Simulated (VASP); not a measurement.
Set up this calculation in VASP 6.6.1, as the native input.

```yaml
Task: relaxation of cell and atoms
Functional: LDA
Potentials_or_basis: VASP PAW LDA potentials, release 64 (Mg_sv)
Cutoff: 840 eV
k_mesh: 15 × 15 × 8
Occupations: gaussian, width 0.1 eV
Spin: no spin polarisation
Dipole_correction: no
Further_INCAR_settings: ALGO = Normal; EDIFF = 1e-07; IBRION = 2; EDIFFG = -0.002; NSW = 100; ISIF = 3
```

The structure of Mg lies in POSCAR:

```
Mg
1.0
    3.2093000000      0.0000000000      0.0000000000
   -1.6046500000      2.7793353300      0.0000000000
    0.0000000000      0.0000000000      5.2103000000
Mg
2
Direct
    0.3333333300      0.6666666700      0.2500000000
    0.6666666700      0.3333333300      0.7500000000
```

These files were run (other wordings do the same):

INCAR

```
  PREC = Accurate
  ENCUT = 840
  EDIFF = 1E-7
  ISMEAR = 0
  SIGMA = 0.1
  LREAL = False
  LASPH = True
  NELM = 120
  ALGO = Normal
  ISIF = 3
  LWAVE = False
  LCHARG = False
  GGA = CA
  IBRION = 2
  NSW = 100
  EDIFFG = -0.002
  GGA_COMPAT = False
  NELMIN = 4
```

KPOINTS

```
Automatic mesh
0
Gamma
  15 15 8
```

Potentials or basis: VASP PAW LDA potentials, release 64 (Mg_sv).

The run is started by

```sh
$ cat potpaw_LDA.64/Mg_sv/POTCAR > POTCAR
$ mpirun -np 1 vasp_std > vasp.out
```

Results of the run:

```
Relaxed volume                        : 21.54 Å³/atom
Relaxed cell                          : a = 3.143 Å, b = 3.143 Å, c = 5.036 Å, α = 90.00°, β = 90.00°, γ = 120.00°
Space group after relaxing (to 0.1 Å) : P6_3/mmc (No. 194)
Energy gained by relaxing             : 16.1 meV/atom
Ionic steps                           : 9
Pressure after relaxing               : 0.0 GPa
Band gap on the k mesh                : zero (bands 10 and 11 overlap by 2.06 eV)
```

It took 7.7 min on 1 thread of Intel(R) Xeon(R) 6975P-C (Granite Rapids), on a shared host, peak memory 0.28 GiB.
